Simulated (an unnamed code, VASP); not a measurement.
# BaHf2O5: VASP beside the unnamed code

The input INCAR:

```
  ALGO = Normal
  EDIFF = 1E-6
  ENCUT = 520
  GGA = PE
  ISIF = 2
  ISMEAR = 0
  LASPH = True
  LCHARG = False
  LREAL = False
  LWAVE = False
  NBANDS = 40
  NELM = 80
  PREC = Accurate
  SIGMA = 0.02
```

File KPOINTS:

```
k-points
0
Gamma
  6 6 6
```

The input POSCAR:

```
BaHf2O5
1.0
    2.0992493195     -6.6760844547      0.0000000000
    2.0992493195      6.6760844547      0.0000000000
    0.0000000000      0.0000000000      4.1125691750
Ba Hf O
1 2 5
Direct
    0.5000000000      0.5000000000      0.0000000000
    0.8427138986      0.1572861014      0.5000000000
    0.1572861014      0.8427138986      0.5000000000
    0.8605538225      0.1394461775      0.0000000000
    0.1394461775      0.8605538225      0.0000000000
    0.0000000000      0.0000000000      0.5000000000
    0.3212751472      0.6787248528      0.5000000000
    0.6787248528      0.3212751472      0.5000000000
```

Input for the unnamed code:

```yaml
crystal:
  lattice:
    - [2.0992493195, -6.6760844547, 0.0]
    - [2.0992493195, 6.6760844547, 0.0]
    - [0.0, 0.0, 4.112569175]
  atoms:
    - { symbol: Ba, position: [0.5, 0.5, 0.0] }
    - { symbol: Hf, position: [0.8427138986, 0.1572861014, 0.5] }
    - { symbol: Hf, position: [0.1572861014, 0.8427138986, 0.5] }
    - { symbol: O, position: [0.8605538225, 0.1394461775, 0.0] }
    - { symbol: O, position: [0.1394461775, 0.8605538225, 0.0] }
    - { symbol: O, position: [0.0, 0.0, 0.5] }
    - { symbol: O, position: [0.3212751472, 0.6787248528, 0.5] }
    - { symbol: O, position: [0.6787248528, 0.3212751472, 0.5] }
basis:
  ecutwfc: 420
kpoints:
  mp_grid: { grid: [6, 6, 6] }
  band_path: { path: [VBM, CBM], npoints: 2 }
hamiltonian:
  xc: pbe
scf:
  occupations: { method: gaussian, width: 0.02 }
output:
  forces: false
  stress: false
  eigenvalues: true
checkpoint:
  read: start.run
  write: ck
  compress: false
  write_wavefunctions: false
  write_every: 100000
```

Alike in both runs: task single point; functional PBE; k mesh 6 × 6 × 6; occupations gaussian, width 0.02 eV; no spin polarisation.

```csv
,VASP,unnamed code
version,VASP 6.6.1,unnamed code
potentials or method,"VASP PAW PBE potentials, release 64 (Ba_sv, Hf_pv, O)","scalar-relativistic, plane waves, PAW"
plane-wave cutoff (eV),520,420
valence electrons in the cell,60,92
```

```csv
,VASP,unnamed code,unnamed code less VASP
gap on the k mesh at the Fermi level (eV),3.22,3.28,+0.066
least direct gap on the mesh (eV),3.47,3.48,+0.004
```

VASP's potentials hold 60 valence electrons a cell and the unnamed code's 92, so a difference there can come from the potentials and not from the codes.

Neither program's run includes spin-orbit coupling.

Cost of the runs:

- unnamed code: 31 s of wall time on 1 thread of an Intel Xeon 6975P-C (Granite Rapids), started by `dft run input.yaml --threads 1 --pin off --max-ram 2560MiB --backend cpu --events-out ev --progress --plain --runs-dir out`.

Each time is that of a single run on a host shared with other jobs, which can slow it. A time includes anything else that the run computed. The unnamed code was a development build. These times show the scale of the cost.
